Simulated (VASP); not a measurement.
Write the native input for VASP 6.6.1 that does the following.

* Task: relaxation of cell and atoms
* Functional: PBE
* Potentials or basis: VASP PAW PBE potentials, release 64 (K_sv, Tb_3, Te), 4f in core
* Cutoff: 500 eV
* k mesh: 6 × 6 × 8
* Occupations: gaussian, width 0.1 eV
* Spin: no spin polarisation
* Dipole correction: no
* Further INCAR settings: ALGO = Normal; EDIFF = 1e-07; IBRION = 2; EDIFFG = -0.01; NSW = 100; ISIF = 3

The structure of K3TbTe2 lies in POSCAR:

```
K3TbTe2
1.0
    6.7393282678      0.0000000000      0.0000000000
   -3.3696641339      5.8364294844      0.0000000000
    0.0000000000      0.0000000000      5.5988961957
K Tb Te
3 1 2
Direct
    0.5000000000      0.0000000000      0.5000000000
    0.5000000000      0.5000000000      0.5000000000
    0.0000000000      0.5000000000      0.5000000000
    0.0000000000      0.0000000000      0.0000000000
    0.3333333333      0.6666666667      0.0000000000
    0.6666666667      0.3333333333      0.0000000000
```

The cell was generated, and may not be a known phase.

The input as run:

INCAR

```
  PREC = Accurate
  ENCUT = 500
  EDIFF = 1E-7
  ISMEAR = 0
  SIGMA = 0.1
  LREAL = False
  LASPH = True
  NELM = 200
  ALGO = Normal
  ISIF = 3
  LWAVE = False
  LCHARG = False
  GGA = PE
  IBRION = 2
  NSW = 100
  EDIFFG = -0.01
  GGA_COMPAT = False
  NELMIN = 4
  LMAXMIX = 6
```

KPOINTS

```
Automatic mesh
0
Gamma
  6 6 8
```

Potentials or basis: VASP PAW PBE potentials, release 64 (K_sv, Tb_3, Te), 4f in core.

Command:

```bash
$ cat potpaw_PBE.64/K_sv/POTCAR potpaw_PBE.64/Tb_3/POTCAR potpaw_PBE.64/Te/POTCAR > POTCAR
$ mpirun -np 1 vasp_std > vasp.out
```

Results of the run:

```json
{
  "Relaxed volume": "36.62 Å³/atom",
  "Relaxed cell": "a = 6.705 Å, b = 6.705 Å, c = 5.644 Å, α = 90.00°, β = 90.00°, γ = 120.00°",
  "Space group after relaxing (to 0.1 Å)": "P6/mmm (No. 191)",
  "Energy gained by relaxing": "0.3 meV/atom",
  "Ionic steps": "5",
  "Pressure after relaxing": "0.0 GPa",
  "Band gap on the k mesh": "zero (bands 24 and 25 overlap by 0.02 eV)"
}
```

Caveat: spin-orbit coupling is left out, which moves the levels of the heavy elements; the 4f electrons are frozen in the core, so they carry no moment and show no levels.

It took 29 min on 1 thread of AMD EPYC 7571, on a shared host, peak memory 0.44 GiB.
